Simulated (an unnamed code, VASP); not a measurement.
**Cs in VASP and in the unnamed code**

```
Cs
1.0
     9.32496    0.00000    0.00000
     3.54640    8.79997    0.00000
     3.07536    3.18196    8.57057
Cs
6
Direct
  0.97272 0.21932 0.13181
  0.69698 0.32929 0.68555
  0.37626 0.90070 0.80565
  0.35879 0.34934 0.26666
  0.08110 0.70126 0.60692
  0.72338 0.79152 0.17827
```

Alike in both runs: functional PBE; k mesh 2 × 2 × 2; occupations gaussian, width 0.1 eV; no spin polarisation.

The unnamed code relaxed the structure, and its values are those at the end. VASP's run is a single point on that final structure, the one shown.

|  | VASP | unnamed code |
| --- | --- | --- |
| version | VASP 6.6.1 | unnamed code |
| potentials or method | VASP PAW PBE potentials, release 64 (Cs_sv) | scalar-relativistic, plane waves, PAW |
| plane-wave cutoff (eV) | 520 | 420 |
| valence electrons in the cell | 54 | 54 |

|  | VASP | unnamed code | unnamed code less VASP |
| --- | --- | --- | --- |
| gap on the k mesh at the Fermi level (eV) | none | none | - |
| pressure (GPa) | 0.0 | 0.0 | +0.01 |
| rms of the force components (eV/Å) | 0.017 | 0.017 | -0.0001 |

A gap of «none» marks a metal or a gap that the smearing closes. With one functional, cell and mesh, what is left measures potentials, basis and numerics.

The k mesh is coarse, so the values compare programs but aren't converged. Spin-orbit coupling is off throughout.
